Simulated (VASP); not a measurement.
Input of a VASP 6.6.1 run:

Contents of INCAR:

```
SYSTEM = W
PREC = Accurate
ENCUT = 500
EDIFF = 1E-6
ISMEAR = 1
SIGMA = 0.1
LREAL = .FALSE.
LASPH = .TRUE.
NELM = 120
ALGO = Normal
ISIF = 2
LWAVE = .FALSE.
LCHARG = .FALSE.
GGA = PE
NBANDS = 13
GGA_COMPAT = .FALSE.
```

KPOINTS

```
Automatic mesh
0
G
  10 10 10
  0 0 0
```

POSCAR

```
W
1.0
   -1.5823450000      1.5945924461      1.5945924461
    1.5823450000     -1.5945924461      1.5945924461
    1.5823450000      1.5945924461     -1.5945924461
W
1
Direct
    0.0000000000      0.0000000000      0.0000000000
```

Potentials or basis: VASP PAW PBE potentials, release 64 (W_sv).

Run with:

```sh
$ cat potpaw_PBE.64/W_sv/POTCAR > POTCAR
$ mpirun -np 1 vasp_std > vasp.out
```

Question: Predict the band gap on the k mesh.

Answer: Zero (bands 7 and 8 overlap by 6.21 eV).

Question: What does it give for the pressure?

Answer: 1.4 GPa.

Stress tensor (GPa, compression positive):
```
3.05 0.00 0.00
0.00 0.58 0.00
0.00 0.00 0.58
```

Caveat: spin-orbit coupling is left out, which moves the levels of the heavy elements.

Cost: the PBE single point behind this took 12 s (wall time) on one MPI rank of AMD EPYC 7R43 (Zen 3). The host was shared with other jobs, which can slow a run.
